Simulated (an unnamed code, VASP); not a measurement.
## Two plane-wave programs on NaF

INCAR

```
SYSTEM = NaF
PREC     = Accurate       ! precision mode
ENCUT    = 1130           ! plane-wave cutoff, eV
EDIFF    = 1E-6           ! SCF threshold, eV
ISMEAR   = 0              ! smearing method
SIGMA    = 0.05           ! smearing width, eV
LREAL    = .False.        ! projectors in reciprocal space
LASPH    = .True.         ! aspherical terms in the spheres
NELM     = 120            ! most SCF steps
ALGO     = Normal         ! electronic algorithm
ISIF     = 2              ! what is computed and relaxed
LWAVE    = .False.        ! write WAVECAR
LCHARG   = .True.         ! write CHGCAR
GGA      = PE             ! functional
LELF     = .True.         ! ELF
LVHAR    = .True.       
NBANDS   = 15             ! bands
GGA_COMPAT= .False.
```

File KPOINTS:

```
regular mesh
0
Gamma
  10 10 10
  0 0 0
```

File POSCAR:

```
NaF
1.0
    0.0000000000      2.6820539337      1.7433350569
    2.6820539337      0.0000000000      1.7433350569
    2.6820539337      2.6820539337      0.0000000000
Na F
1 1
Direct
    0.0000000000      0.0000000000      0.0000000000
    0.5000000000      0.5000000000      0.5000000000
```

Input for the unnamed code:

```yaml
crystal:
  lattice:
    - [0.0, 2.6820539337, 1.7433350569]
    - [2.6820539337, 0.0, 1.7433350569]
    - [2.6820539337, 2.6820539337, 0.0]
  atoms:
    - { symbol: Na, position: [0.0, 0.0, 0.0] }
    - { symbol: F, position: [0.5, 0.5, 0.5] }
basis:
  ecutwfc: 420
kpoints:
  mp_grid: { grid: [10, 10, 10] }
hamiltonian:
  xc: pbe
scf:
  occupations: { method: gaussian, width: 0.05 }
output:
  forces: true
  stress: true
  eigenvalues: true
```

Alike in both runs: task single point; functional PBE; k mesh 10 × 10 × 10; occupations gaussian, width 0.05 eV; no spin polarisation.

|  | VASP | unnamed code |
| --- | --- | --- |
| version | VASP 6.6.1 | unnamed code |
| potentials or method | VASP PAW PBE potentials, release 64 (Na_sv, F) | scalar-relativistic, plane waves, PAW |
| plane-wave cutoff (eV) | 1130 | 420 |
| valence electrons in the cell | 16 | 16 |

The unnamed code gave:

| Property | Result |
| --- | --- |
| gap on the k mesh at the Fermi level (eV) | 5.31 |
| least direct gap on the mesh (eV) | 5.31 |

Task: Which values does VASP return?

Result: gap on the k mesh at the Fermi level (eV): 5.30; least direct gap on the mesh (eV): 5.30.

The functional is the same, so the differences come from potentials, cutoffs and numerics.

Cost of the runs:

|  | unnamed code | VASP |
| --- | --- | --- |
| wall time | 1.9 s | not given |
| run on | 1 thread | 1 core |
| processor | Arm Neoverse V1 | AMD EPYC 9R45 (Zen 5) |
| launch command | `dft run input.yaml --threads 1 --pin off --max-ram 2560MiB --backend cpu --events-out ev --progress --plain --runs-dir out` | `mpirun -np 1 vasp_std > vasp.out` |

Each time is that of a single run on a shared host, so it is rough. A run may also have computed things that aren't shown. The unnamed code was a development build.
